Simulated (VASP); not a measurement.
Runs of VASP 6.6.1 on Zn2SnN2. The structure is that of space group P-6m2 (No. 187), or close to it. The cells are those of the table. 

| task | cell | k mesh | cutoff (eV) | gap on the mesh (eV) | pressure (GPa) | relaxed volume (Å³/atom) | largest force (eV/Å) |
| --- | --- | --- | --- | --- | --- | --- | --- |
| relaxation of cell and atoms | relaxed from a = 3.245, b = 3.245, c = 8.051 Å, angles 90.0, 90.0, 120.0°, 5 atoms | 12 × 12 × 6 | 600 | none | 0.0 | 14.70 | - |
| single point | a = 4.102, b = 4.102, c = 6.242 Å, angles 90.0, 90.0, 120.0°, 5 atoms | 6 × 6 × 4 | 520 | none | (c) | - | (b) |
| relaxation of cell and atoms | relaxed from a = 4.102, b = 4.102, c = 6.242 Å, angles 90.0, 90.0, 120.0°, 5 atoms | 6 × 6 × 4 | 600 | none | 0.0 | 14.72 | 0.02 |
| single point | a = 3.262, b = 3.262, c = 7.962 Å, angles 90.0, 90.0, 120.0°, 5 atoms | 12 × 12 × 6 | 520 | none | 0.3 | - | 0.08 |
| single point | a = 3.245, b = 3.245, c = 8.051 Å, angles 90.0, 90.0, 120.0°, 5 atoms | 6 × 6 × 4 | 520 | none | 0.5 | - | (a) |

Alike in all rows: level PBE; potentials or basis VASP PAW PBE potentials, release 64 (Zn, Sn_d, N); no spin polarisation; smearing gaussian 0.1 eV.

Fill in the values left out.

(a) 0.11; (b) 0.89; (c) -13.0.

Caveats: some runs use coarse meshes; spin-orbit coupling is left out, which moves the levels of the heavy elements; the volume moved by over 15 % at a fixed basis, so the end points are rough (some runs).

A k mesh can miss the band edges, and the runs leave out spin-orbit coupling on Sn.

A gap of «none» marks levels without a gap at the run's occupations.

Wall times with 5 atoms in the input: PBE single point (3 runs), 33 s to 3 min each; PBE cell relaxation (2 runs), 25 to 26 min each. They ran on one MPI rank of AMD EPYC 7R13 (Zen 3). Launch command: `mpirun -np 1 vasp_std > vasp.out`. This isn't a like-for-like benchmark. The hosts were shared with other jobs, which can slow a run.
